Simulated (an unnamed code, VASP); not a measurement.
PbSeO: VASP beside the unnamed code

```
Pb O Se
1.0
     3.66657    0.00000    0.00000
    -1.83329    3.17535    0.00000
     0.00000    0.00000   29.55445
Pb O Se
1 1 1
Direct
  0.00000 0.00000 0.31427
  0.33333 0.66667 0.34483
  0.66667 0.33333 0.25447
```

Alike in both runs: task single point; functional PBE; k mesh 12 × 12 × 1; occupations fermi-dirac, width 0.02 eV; no spin polarisation.

|  | VASP | unnamed code |
| --- | --- | --- |
| version | VASP 6.6.1 | unnamed code |
| potentials or method | VASP PAW PBE potentials, release 64 (Pb_d, O, Se) | plane waves, PAW |
| plane-wave cutoff (eV) | 520 | 420 |
| valence electrons in the cell | 26 | 36 |

The unnamed code gave:

| Quantity | Value |
| --- | --- |
| rms of the force components (eV/Å) | 0.166 |

Task: Estimate VASP's values.

Result: rms of the force components (eV/Å): 0.174.

Atom by atom the forces differ by 0.009 eV/Å (rms over components). VASP's potentials hold 26 valence electrons a cell and the unnamed code's 36, so a difference there can come from the potentials and not from the codes.

Spin-orbit coupling is off throughout.

Time and hardware:

|  | VASP | unnamed code |
| --- | --- | --- |
| wall time | not given | 11 s |
| run on | 1 core | 2 threads |
| processor | Intel Xeon Platinum 8375C (Ice Lake) | Arm Neoverse V1 |
| launch command | `mpirun -np 1 vasp_std > vasp.out` | `dft run input.yaml --threads 2 --pin off --max-ram 2764MiB --backend cpu --events-out ev --progress --plain --runs-dir out` |

Each time is that of a single run on a shared host, so it is rough. A run may also have computed things that aren't shown. The unnamed code was a development build.
